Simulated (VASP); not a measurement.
SiRh3, 4 atoms in the cell. It takes space group I4/mmm (No. 139, tetragonal). Conventional cell: a = 3.867 Å, b = 3.867 Å, c = 7.339 Å, α = 90.00°, β = 90.00°, γ = 90.00°. Rh (site symmetry 4/mmm) has 8 Rh at 2.67 Å and 4 Si at 2.73 Å within 3.5 Å. Rh (site symmetry -4m2) has 8 Rh at 2.67 to 2.73 Å and 4 Si at 2.67 Å within 3.5 Å. Within 3.5 Å of Si (site symmetry 4/mmm) lie 12 Rh at 2.67 to 2.73 Å. 

- Program: VASP 6.6.1
- Task: relaxation of cell and atoms
- Functional: PBEsol
- Potentials or basis: VASP PAW PBE potentials, release 64 (Rh_pv, Si)
- Cutoff: 600 eV
- k mesh: 10 × 10 × 10
- Occupations: fermi-dirac, width 0.05 eV
- Spin: no spin polarisation
- Target pressure: 30 GPa
- Dipole correction: no
- Further INCAR settings: ALGO = Fast; EDIFF = 1e-06; IBRION = 2; EDIFFG = -0.01; NSW = 60; ISIF = 3

Potentials or basis: VASP PAW PBE potentials, release 64 (Rh_pv, Si).

Launch:

```sh
$ cat potpaw_PBE.64/Rh_pv/POTCAR potpaw_PBE.64/Si/POTCAR > POTCAR
$ mpirun -np 1 vasp_std > vasp.out
```

Hardware: 1 thread of Intel Xeon 8259CL, on a shared host.

**Question.** Estimate the wall time of this run.

**Answer.** It took 65 min on 1 thread of Intel Xeon 8259CL, with other jobs on the host, peak memory 0.37 GiB. Counts: scf iterations 100, k points 102, ion steps 10.
